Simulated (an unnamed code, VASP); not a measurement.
One calculation of InAs3, two programs

```
In As
1.0
     0.00000    3.44919    3.44919
     3.44919    0.00000    3.44919
     3.44919    3.44919    0.00000
In As
1 3
Direct
  0.00000 0.00000 0.00000
  0.50000 0.50000 0.50000
  0.25000 0.25000 0.25000
  0.75000 0.75000 0.75000
```

Alike in both runs: functional PBE; k mesh 4 × 4 × 4; occupations gaussian, width 0.1 eV; no spin polarisation.

The unnamed code relaxed the structure, and its values are those at the end. VASP's run is a single point on that final structure, the one shown.

```csv
,VASP,unnamed code
version,VASP 6.6.1,unnamed code
potentials or method,"VASP PAW PBE potentials, release 64 (In_d, As), cutoff 500 eV","scalar-relativistic, plane waves, PAW"
valence electrons in the cell,28,58
```

```csv
,VASP,unnamed code,unnamed code less VASP
gap on the k mesh at the Fermi level (eV),none,none,-
pressure (GPa),0.0,0.0,-0.03
```

A gap of «none» marks a metal or a gap that the smearing closes. VASP's potentials hold 28 valence electrons a cell and the unnamed code's 58, so a difference there can come from the potentials and not from the codes.

The k mesh is coarse, so the values compare programs but aren't converged.

Run times:

|  | unnamed code | VASP |
| --- | --- | --- |
| wall time | 12 s | not given |
| run on | 1 thread | 1 core |
| processor | Intel Xeon Platinum 8259CL (Skylake/Cascade Lake) | AMD EPYC 9R45 (Zen 5) |
| launch command | `dft run input.yaml --threads 1 --pin off --max-ram 2560MiB --backend cpu --events-out ev --progress --plain --runs-dir out` | `mpirun -np 1 vasp_std > vasp.out` |

Each run was timed once on a shared host, so it is rough. The unnamed code's time covers its whole relaxation, of 5 steps. The unnamed code was a development build.
